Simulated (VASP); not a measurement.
# InPt3 (Pm-3m) in VASP: single point with LDA

Aim: the single point of InPt3 with LDA.

All numbers are computed with VASP 6.6.1; they aren't measurements. Logs are shortened: lines on timing, memory, paths and dates and some standing lists are left out, and cuts for length are marked.

## Step 1: The cell of the first run

Symmetry: Pm-3m, No. 221, cubic system. Conventional cell: a = 3.964 Å, b = 3.964 Å, c = 3.964 Å, α = 90.00°, β = 90.00°, γ = 90.00°. Within 3.7 Å of In (site symmetry m-3m) lie 12 Pt at 2.80 Å. Within 3.7 Å of Pt (site symmetry 4/mmm) lie 4 In at 2.80 Å and 8 Pt at 2.80 Å.

## Step 2: Single point, LDA

Contents of INCAR:

```
PREC = Accurate ; ENCUT = 500
EDIFF = 1E-6 ; ISMEAR = 0
SIGMA = 0.1 ; LREAL = False
LASPH = True ; NELM = 120
ALGO = Normal ; ISIF = 2
LWAVE = False ; LCHARG = True
GGA = CA ; LELF = True
LVHAR = True ; NBANDS = 30
GGA_COMPAT = False
```

Contents of KPOINTS:

```
regular mesh
0
Gamma
  10 10 10
```

Contents of POSCAR:

```
InPt3
1.0
    3.9642701657      0.0000000000      0.0000000000
    0.0000000000      3.9642701657      0.0000000000
    0.0000000000      0.0000000000      3.9642701657
In Pt
1 3
Direct
    0.0000000000      0.0000000000      0.0000000000
    0.5000000000      0.5000000000      0.0000000000
    0.0000000000      0.5000000000      0.5000000000
    0.5000000000      0.0000000000      0.5000000000
```

Potentials or basis: VASP PAW LDA potentials, release 64 (In_d, Pt).

Run with:

```
cat potpaw_LDA.64/In_d/POTCAR potpaw_LDA.64/Pt/POTCAR > POTCAR
mpirun -np 1 vasp_std > vasp.out
```

OUTCAR:

```text
PREC = Accurate
   ENCUT = 500
   EDIFF = 1E-6
   ISMEAR = 0
   LREAL = False
   LASPH = True
   NELM = 120
   ISIF = 2
   GGA = CA

 ion  position               nearest neighbor table
   1  0.000  0.000  0.000-   2 2.80   3 2.80   4 2.80   3 2.80   4 2.80   2 2.80   3 2.80   3 2.80
                             2 2.80   4 2.80   4 2.80   2 2.80
   2  0.500  0.500  0.000-   1 2.80   3 2.80   4 2.80   3 2.80   4 2.80   1 2.80   4 2.80   4 2.80
                             1 2.80   3 2.80   3 2.80   1 2.80
   3  0.000  0.500  0.500-   1 2.80   2 2.80   4 2.80   1 2.80   2 2.80   1 2.80   4 2.80   1 2.80
                             2 2.80   4 2.80   2 2.80   4 2.80
   4  0.500  0.000  0.500-   1 2.80   2 2.80   3 2.80   1 2.80   2 2.80   2 2.80   3 2.80   2 2.80
                             1 2.80   3 2.80   1 2.80   3 2.80

  LATTYP: Found a simple cubic cell.
 ALAT       =     3.9642701657

  Lattice vectors:

 A1 = (   3.9642701657,   0.0000000000,   0.0000000000)
 A2 = (   0.0000000000,   3.9642701657,   0.0000000000)
 A3 = (   0.0000000000,   0.0000000000,   3.9642701657)

Analysis of symmetry for initial positions (statically):
=====================================================================
 Subroutine PRICEL returns:
 Original cell was already a primitive cell.

 Routine SETGRP: Setting up the symmetry group for a
 simple cubic supercell.

 Subroutine GETGRP returns: Found 48 space group operations
 (whereof 48 operations were pure point group operations)
 out of a pool of 48 trial point group operations.

The static configuration has the point symmetry O_h .

Analysis of symmetry for dynamics (positions and initial velocities):
=====================================================================
 Subroutine PRICEL returns:
 Original cell was already a primitive cell.

 Routine SETGRP: Setting up the symmetry group for a
 simple cubic supercell.

 Subroutine GETGRP returns: Found 48 space group operations
 (whereof 48 operations were pure point group operations)
 out of a pool of 48 trial point group operations.

The dynamic configuration has the point symmetry O_h .

 Subroutine INISYM returns: Found 48 space group operations
 (whereof 48 operations are pure point group operations),
 and found     1 'primitive' translations

----------------------------------------------------------------------------------------

                                     Primitive cell

  volume of cell :      62.3002

  direct lattice vectors                    reciprocal lattice vectors
     3.964270166  0.000000000  0.000000000     0.252253242  0.000000000  0.000000000
     0.000000000  3.964270166  0.000000000     0.000000000  0.252253242  0.000000000
     0.000000000  0.000000000  3.964270166     0.000000000  0.000000000  0.252253242

  length of vectors
     3.964270166  3.964270166  3.964270166     0.252253242  0.252253242  0.252253242

  position of ions in fractional coordinates (direct lattice)
     0.000000000  0.000000000  0.000000000
     0.500000000  0.500000000  0.000000000
     0.000000000  0.500000000  0.500000000
     0.500000000  0.000000000  0.500000000

  ion indices of the primitive-cell ions
   primitive index   ion index
                 1           1
                 2           2
                 3           3
                 4           4

----------------------------------------------------------------------------------------

 KPOINTS: regular mesh

Automatic generation of k-mesh.
 Grid dimensions read from file:
 generate k-points for:   10   10   10

 Generating k-lattice:

  Cartesian coordinates                     Fractional coordinates (reciprocal lattice)
     0.025225324  0.000000000  0.000000000     0.100000000  0.000000000  0.000000000
     0.000000000  0.025225324  0.000000000     0.000000000  0.100000000  0.000000000
     0.000000000  0.000000000  0.025225324     0.000000000  0.000000000  0.100000000

  Length of vectors
     0.025225324  0.025225324  0.025225324

  Shift w.r.t. Gamma in fractional coordinates (k-lattice)
     0.000000000  0.000000000  0.000000000

 Subroutine IBZKPT returns following result:
 ===========================================

 Found     56 irreducible k-points:

 Following reciprocal coordinates:
            Coordinates               Weight
  0.000000  0.000000  0.000000      1.000000
  0.100000  0.000000  0.000000      6.000000
  0.200000  0.000000  0.000000      6.000000
  0.300000  0.000000  0.000000      6.000000
  0.400000  0.000000  0.000000      6.000000
  0.500000  0.000000  0.000000      3.000000
[... 16 lines left out ...]
  0.200000  0.100000  0.100000     24.000000
  0.300000  0.100000  0.100000     24.000000
 [... further k-points ...]
   k-points           NKPTS =     56   k-points in BZ     NKDIM =     56   number of bands    NBANDS=     30
   number of dos      NEDOS =    301   number of ions     NIONS =      4
   total plane-waves  NPLWV =  27000
   dimension x,y,z NGX =    30 NGY =   30 NGZ =   30
   dimension x,y,z NGXF=    60 NGYF=   60 NGZF=   60
   ions per type =               1   3
   NGX,Y,Z   is equivalent  to a cutoff of  12.58, 12.58, 12.58 a.u.
   NGXF,Y,Z  is equivalent  to a cutoff of  25.16, 25.16, 25.16 a.u.
 SYSTEM =  unknown system
   PREC   = accura    normal or accurate (medium, high low for compatibility)
   ISTART =      0    job   : 0-new  1-cont  2-samecut
   ICHARG =      2    charge: 1-file 2-atom 10-const
   ISPIN  =      1    spin polarized calculation?
   LNONCOLLINEAR =      F non collinear calculations
   LSORBIT =      F    spin-orbit coupling
   LASPH  =      T    aspherical Exc in radial PAW
   ENCUT  =  500.0 eV  36.75 Ry    6.06 a.u.   7.23  7.23  7.23*2*pi/ulx,y,z
   NELM   =    120;   NELMIN=  2; NELMDL= -5     # of ELM steps
   EDIFF  = 0.1E-05   stopping-criterion for ELM
   LREAL  =      F    real-space projection
   EDIFFG = 0.1E-04   stopping-criterion for IOM
   NSW    =      0    number of steps for IOM
   IBRION =     -1    ionic relax: 0-MD 1-quasi-New 2-CG
   NFREE  =      0    steps in history (QN), initial steepest desc. (CG)
   ISIF   =      2    stress and relaxation
   ISYM   =      2    0-nonsym 1-usesym 2-fastsym
   POTIM  = 0.5000    time-step for ionic-motion
   TEBEG  =    0.0;   TEEND  =   0.0 temperature during run
   PSTRESS=    0.0 pullay stress
   NELECT =      43.0000    total number of electrons
   NUPDOWN=      -1.0000    fix difference up-down
   EMIN   =  10.00;   EMAX   =-10.00  energy-range for DOS
   EFERMI =   0.00;   METHOD = LEGACY
   ISMEAR =     0;   SIGMA  =   0.10  broadening in eV -4-tet -1-fermi 0-gaus
   EFERMI_NEDOS =   21; number of points for ismear=-14 and -15
   IALGO  =     38    algorithm
   IMIX   =      4    mixing-type and parameters
     AMIX     =   0.40;   BMIX     =  1.00
     AMIX_MAG =   1.60;   BMIX_MAG =  1.00
  volume/ion in A,a.u.               =      15.58       105.11
  Fermi-wavevector in a.u.,A,eV,Ry     =   1.446775  2.734009 28.479152  2.093159
  Thomas-Fermi vector in A             =   2.564805
   LORBIT       =      0    0 simple, 1 ext, 2 COOP (PROOUT), +10 PAW based schemes
   GGA     = CA    functional components
   LHFCALC =     F    Hartree Fock is set to
   AEXX    =    0.0000 exact exchange contribution
   IVDW    =     0    specifies the selected vdW correction
   LEPSILON=     F    determine dielectric tensor
   LRPA    =     F    only Hartree local field effects (RPA)
 non-spin polarized calculation
 Gauss-broadening in eV      SIGMA  =   0.10
  energy-cutoff  :      500.00
  volume of cell :       62.30
 maximum number of plane-waves:      1600
 NGX is ok and might be reduce to    30

 number of electron      43.0000024 magnetization

 Free energy of the ion-electron system (eV)
  ---------------------------------------------------
  ext. energy  EPLUGINS =         0.00000000
  ---------------------------------------------------
  free energy    TOTEN  =       -27.27752099 eV

  energy without entropy =      -27.26430782  energy(sigma->0) =      -27.27091441

 E-fermi :  11.3296     XC(G=0): -13.4232

 val. band max:       11.3212325988   @ k =   0.2000   0.2000   0.0000
 cond. band min:      11.3350569791   @ k =   0.3000   0.2000   0.1000
 fundamental gap:      0.0138243803
 Fermi energy:        11.3295569048

 k-point     1 :       0.0000    0.0000    0.0000
  band No.  band energies     occupation
      1      -3.0307      2.00000
      2      -3.0307      2.00000
      3      -2.9627      2.00000
      4      -2.9627      2.00000
      5      -2.9627      2.00000
      6       0.5327      2.00000
[... 22 lines left out ...]
     29      20.5633      0.00000
     30      20.5633      0.00000

 k-point     2 :       0.1000    0.0000    0.0000
  band No.  band energies     occupation
      1      -3.0231      2.00000
      2      -3.0154      2.00000
      3      -2.9609      2.00000
      4      -2.9557      2.00000
      5      -2.9557      2.00000
      6       0.6554      2.00000
[... 22 lines left out ...]
     29      20.6419      0.00000
     30      20.9966      0.00000

 k-point     3 :       0.2000    0.0000    0.0000
  band No.  band energies     occupation
      1      -3.0033      2.00000
      2      -2.9752      2.00000
      3      -2.9559      2.00000
      4      -2.9372      2.00000
      5      -2.9372      2.00000
      6       1.0193      2.00000
[... 22 lines left out ...]
     29      20.4837      0.00000
     30      21.1737      0.00000

 k-point     4 :       0.3000    0.0000    0.0000
  band No.  band energies     occupation
      1      -2.9789      2.00000
      2      -2.9497      2.00000
      3      -2.9251      2.00000
      4      -2.9140      2.00000
      5      -2.9140      2.00000
      6       1.6095      2.00000
[... 22 lines left out ...]
     29      20.5942      0.00000
     30      21.1344      0.00000

 k-point     5 :       0.4000    0.0000    0.0000
  band No.  band energies     occupation
      1      -2.9592      2.00000
      2      -2.9447      2.00000
      3      -2.8950      2.00000
      4      -2.8950      2.00000
      5      -2.8844      2.00000
      6       2.3925      2.00000
[... 22 lines left out ...]
     29      20.2457      0.00000
     30      21.5600      0.00000
[... 526 lines left out ...]
     29      21.1968      0.00000
     30      21.1968      0.00000

 k-point    22 :       0.1000    0.1000    0.1000
  band No.  band energies     occupation
      1      -2.9999      2.00000
      2      -2.9999      2.00000
      3      -2.9477      2.00000
      4      -2.9477      2.00000
      5      -2.9465      2.00000
      6       0.8977      2.00000
[... 22 lines left out ...]
     29      21.1850      0.00000
     30      21.1850      0.00000

 k-point    23 :       0.2000    0.1000    0.1000
  band No.  band energies     occupation
      1      -2.9866      2.00000
      2      -2.9667      2.00000
      3      -2.9405      2.00000
      4      -2.9308      2.00000
      5      -2.9299      2.00000
      6       1.2545      2.00000
[... 22 lines left out ...]
     29      20.4861      0.00000
     30      21.7578      0.00000

 k-point    24 :       0.3000    0.1000    0.1000
  band No.  band energies     occupation
      1      -2.9659      2.00000
      2      -2.9442      2.00000
      3      -2.9218      2.00000
      4      -2.9122      2.00000
      5      -2.9020      2.00000
      6       1.8303      2.00000
[... 22 lines left out ...]
     29      21.3464      0.00000
     30      22.0296      0.00000

 [... further k-points ...]

------------------------ aborting loop because EDIFF is reached ----------------------------------------

  FORCE on cell =-STRESS in cart. coord.  units (eV):
  Direction    XX          YY          ZZ          XY          YZ          ZX
  --------------------------------------------------------------------------------------
  -------------------------------------------------------------------------------------
  Total        0.3181127      0.3181127      0.3181127     -0.0000000      0.0000000      0.0000000
  in kB        8.1809151      8.1809151      8.1809151     -0.0000000      0.0000000      0.0000000
  external PRESSURE =       8.1809151 kB  Pullay stress =       0.0000000 kB

 VOLUME and BASIS-vectors are now :
 -----------------------------------------------------------------------------
  energy-cutoff  :      500.00
  volume of cell :       62.30
      direct lattice vectors                 reciprocal lattice vectors
     3.964270166  0.000000000  0.000000000     0.252253242  0.000000000  0.000000000
     0.000000000  3.964270166  0.000000000     0.000000000  0.252253242  0.000000000
     0.000000000  0.000000000  3.964270166     0.000000000  0.000000000  0.252253242

 POSITION                                       TOTAL-FORCE (eV/Angst)
 -----------------------------------------------------------------------------------
      0.00000      0.00000      0.00000         0.000000      0.000000      0.000000
      1.98214      1.98214      0.00000         0.000000      0.000000      0.000000
      0.00000      1.98214      1.98214         0.000000      0.000000      0.000000
      1.98214      0.00000      1.98214         0.000000      0.000000      0.000000
 -----------------------------------------------------------------------------------
    total drift:                                0.000000      0.000000     -0.000000

  FREE ENERGIE OF THE ION-ELECTRON SYSTEM (eV)
  ---------------------------------------------------
  free  energy   TOTEN  =       -27.2775209940 eV

  energy  without entropy=      -27.2643078175  energy(sigma->0) =      -27.27091441
```

Run time: 62 s. Hardware: 1 thread of Intel Xeon (Emerald Rapids), shared host; peak memory 0.21 GiB.

What came out:

```yaml
Free_energy: -27.2775 eV
Pressure: 0.8 GPa
Band_gap_on_the_k_mesh: zero (an odd number of electrons rules out a gap without spin polarisation)
```

Levels at points of the mesh, in eV from the Fermi level:
```
           k point  band 18  band 19  band 20  band 21  band 22  band 23  band 24  band 25  band 26  band 27
(0.00, 0.00, 0.00)     0.04     0.26     0.26     0.26     0.53     0.53     0.53     5.84     7.27     7.27
(0.50, 0.00, 0.00)    -2.10    -2.10    -1.96    -0.74     0.54     4.12     5.87     5.87     6.42     6.42
(0.50, 0.50, 0.00)    -2.42    -1.79    -1.65    -1.62    -0.53     1.56     1.56     7.30     9.16     9.16
(0.50, 0.50, 0.50)    -2.09    -1.55    -1.55    -0.35     0.09     0.09     0.09     3.28     4.42     4.42
```

Caveat: spin-orbit coupling is left out, which moves the levels of the heavy elements.
